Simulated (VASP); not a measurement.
# Dy3Hf (Pm-3m) in VASP: notebook, part 2 of 2

VASP 6.6.1. The steps go on from the part before.

### Step 3. Relaxation of cell and atoms, PBE

This run uses another cell than the first one, of 28.04 Å³/atom.

Contents of INCAR:

```
SYSTEM = Dy3Hf
PREC = Accurate ; ENCUT = 690
EDIFF = 1E-7 ; ISMEAR = 0
SIGMA = 0.1 ; LREAL = .False.
LASPH = .True. ; NELM = 300
ALGO = All ; ISIF = 3
LWAVE = .False. ; LCHARG = .False.
GGA = PE ; IBRION = 2
NSW = 100 ; EDIFFG = -0.01
GGA_COMPAT = .False. ; NELMIN = 4
LMAXMIX = 6 ; ISEARCH = 1
KPAR = 4
```

Contents of KPOINTS:

```
Automatic mesh
0
Gamma
  10 10 10
  0 0 0
```

Contents of POSCAR:

```
Dy3Hf
1.0
    4.8226526166      0.0000000000      0.0000000000
    0.0000000000      4.8226526166      0.0000000000
    0.0000000000      0.0000000000      4.8226526166
Dy Hf
3 1
Direct
    0.0000000000      0.5000000000      0.5000000000
    0.5000000000      0.5000000000      0.0000000000
    0.5000000000      0.0000000000      0.5000000000
    0.0000000000      0.0000000000      0.0000000000
```

Potentials or basis: VASP PAW PBE potentials, release 64 (Dy, Hf_pv).

Command:

```
$ cat potpaw_PBE.64/Dy/POTCAR potpaw_PBE.64/Hf_pv/POTCAR > POTCAR
$ mpirun -np 4 vasp_std > vasp.out
```

OUTCAR:

```text
SYSTEM = Dy3Hf
   PREC = Accurate
   ENCUT = 690
   EDIFF = 1E-7
   ISMEAR = 0
   LREAL = .False.
   LASPH = .True.
   NELM = 300
   ISIF = 3
   GGA = PE
   IBRION = 2
   NSW = 100
   EDIFFG = -0.01
   NELMIN = 4

 ion  position               nearest neighbor table
   1  0.000  0.500  0.500-   2 3.41   3 3.41   4 3.41   2 3.41   4 3.41   3 3.41   4 3.41   4 3.41
                             2 3.41   3 3.41   2 3.41   3 3.41
   2  0.500  0.500  0.000-   1 3.41   3 3.41   4 3.41   1 3.41   3 3.41   3 3.41   4 3.41   3 3.41
                             1 3.41   4 3.41   1 3.41   4 3.41
   3  0.500  0.000  0.500-   1 3.41   2 3.41   4 3.41   2 3.41   4 3.41   1 3.41   2 3.41   2 3.41
                             1 3.41   4 3.41   4 3.41   1 3.41
   4  0.000  0.000  0.000-   1 3.41   2 3.41   3 3.41   1 3.41   3 3.41   1 3.41   2 3.41   1 3.41
                             2 3.41   3 3.41   3 3.41   2 3.41

  LATTYP: Found a simple cubic cell.
 ALAT       =     4.8226526166

  Lattice vectors:

 A1 = (   4.8226526166,   0.0000000000,   0.0000000000)
 A2 = (   0.0000000000,   4.8226526166,   0.0000000000)
 A3 = (   0.0000000000,   0.0000000000,   4.8226526166)

Analysis of symmetry for initial positions (statically):
=====================================================================
 Subroutine PRICEL returns:
 Original cell was already a primitive cell.

 Routine SETGRP: Setting up the symmetry group for a
 simple cubic supercell.

 Subroutine GETGRP returns: Found 48 space group operations
 (whereof 48 operations were pure point group operations)
 out of a pool of 48 trial point group operations.

The static configuration has the point symmetry O_h .

Analysis of symmetry for dynamics (positions and initial velocities):
=====================================================================
 Subroutine PRICEL returns:
 Original cell was already a primitive cell.

[... 132 lines left out ...]
  volume/ion in A,a.u.               =      28.04       189.23
  Fermi-wavevector in a.u.,A,eV,Ry     =   1.399012  2.643750 26.629804  1.957235
  Thomas-Fermi vector in A             =   2.522114
   LORBIT       =      0    0 simple, 1 ext, 2 COOP (PROOUT), +10 PAW based schemes
   GGA     = PE    functional components
   LHFCALC =     F    Hartree Fock is set to
   AEXX    =    0.0000 exact exchange contribution
   IVDW    =     0    specifies the selected vdW correction
   LEPSILON=     F    determine dielectric tensor
   LRPA    =     F    only Hartree local field effects (RPA)
 conjugate gradient relaxation of ions
 non-spin polarized calculation
 Gauss-broadening in eV      SIGMA  =   0.10
  energy-cutoff  :      690.00
  volume of cell :      112.17
 maximum number of plane-waves:      4656
 NGX is ok and might be reduce to    42

--------------------------------------- Ionic step        1  -------------------------------------------

 number of electron      70.0000008 magnetization

 Free energy of the ion-electron system (eV)
  ---------------------------------------------------
  ext. energy  EPLUGINS =         0.00000000
  ---------------------------------------------------
  free energy    TOTEN  =       -21.82223540 eV

  energy without entropy =      -21.28049492  energy(sigma->0) =      -21.55136516

------------------------ aborting loop because EDIFF is reached ----------------------------------------

  FORCE on cell =-STRESS in cart. coord.  units (eV):
  Direction    XX          YY          ZZ          XY          YZ          ZX
  --------------------------------------------------------------------------------------
  -------------------------------------------------------------------------------------
  Total       -1.1767373     -1.1767373     -1.1767373      0.0000000      0.0000000      0.0000000
  in kB      -16.8086239    -16.8086239    -16.8086239      0.0000000      0.0000000      0.0000000
  external PRESSURE =     -16.8086239 kB  Pullay stress =       0.0000000 kB
[... 63 lines left out ...]
--------------------------------------- Ionic step        3  -------------------------------------------

 number of electron      69.9999978 magnetization

 Free energy of the ion-electron system (eV)
  ---------------------------------------------------
  ext. energy  EPLUGINS =         0.00000000
  ---------------------------------------------------
  free energy    TOTEN  =       -21.85210458 eV

  energy without entropy =      -21.34156630  energy(sigma->0) =      -21.59683544

 E-fermi :   3.2348     XC(G=0): -10.8041

 val. band max:        3.2344801673   @ k =   0.5000   0.2000   0.1000
 cond. band min:       3.2350949038   @ k =   0.4000   0.4000   0.2000
 fundamental gap:      0.0006147366
 Fermi energy:         3.2348048981

 k-point     1 :       0.0000    0.0000    0.0000
  band No.  band energies     occupation
      1     -41.5837      2.00000
      2     -41.4531      2.00000
      3     -41.4531      2.00000
      4     -27.5046      2.00000
      5     -27.5046      2.00000
      6     -27.5046      2.00000
[... 1069 lines left out ...]
     41       3.3563      0.08544
     42       3.4260      0.00682

 [... further k-points ...]
[... 5 lines left out ...]
  --------------------------------------------------------------------------------------
  -------------------------------------------------------------------------------------
  Total       -0.0028089     -0.0028089     -0.0028089     -0.0000000      0.0000000      0.0000000
  in kB       -0.0421954     -0.0421954     -0.0421954     -0.0000000      0.0000000      0.0000000
  external PRESSURE =      -0.0421954 kB  Pullay stress =       0.0000000 kB
[... 19 lines left out ...]
  FREE ENERGIE OF THE ION-ELECTRON SYSTEM (eV)
  ---------------------------------------------------
  free  energy   TOTEN  =       -21.8521045819 eV

  energy  without entropy=      -21.3415680547  energy(sigma->0) =      -21.59683632

 reached required accuracy - stopping structural energy minimisation
```

Wall time 42 min (4 MPI ranks of Intel Xeon 6975P-C (Granite Rapids), shared host); peak memory 0.9 GiB.

Results:

```
Free energy                           : -21.8521 eV
Relaxed volume                        : 26.66 Å³/atom
Relaxed cell                          : a = 4.742 Å, b = 4.742 Å, c = 4.742 Å, α = 90.00°, β = 90.00°, γ = 90.00°
Space group after relaxing (to 0.1 Å) : Pm-3m (No. 221)
Energy gained by relaxing             : 7.5 meV/atom
Ionic steps                           : 3
Pressure after relaxing               : 0.0 GPa
Band gap on the k mesh                : zero (bands 35 and 36 overlap by 0.11 eV)
```

Step by step:
| step | energy change (eV) | largest force (eV/Å) | pressure (GPa) | volume (Å³) |
| --- | --- | --- | --- | --- |
| 1 | 0.0000 | 0.0000 | -1.68 | 112.17 |
| 2 | -0.0292 | 0.0000 | -0.27 | 107.46 |
| 3 | -0.0299 | 0.0000 | 0.00 | 106.66 |

Final structure:
```
CELL_PARAMETERS angstrom
4.74235 0.00000 0.00000
0.00000 4.74235 0.00000
0.00000 0.00000 4.74235
ATOMIC_POSITIONS crystal
Dy 0.00000 0.50000 0.50000
Dy 0.50000 0.50000 0.00000
Dy 0.50000 0.00000 0.50000
Hf 0.00000 0.00000 0.00000
```

Caveat: spin-orbit coupling is left out, which moves the levels of the heavy elements; semilocal functionals describe open f shells poorly, which spoils levels, moments and volumes. Spin polarisation is off, so any magnetic state and its effect on volume and gap are missing.
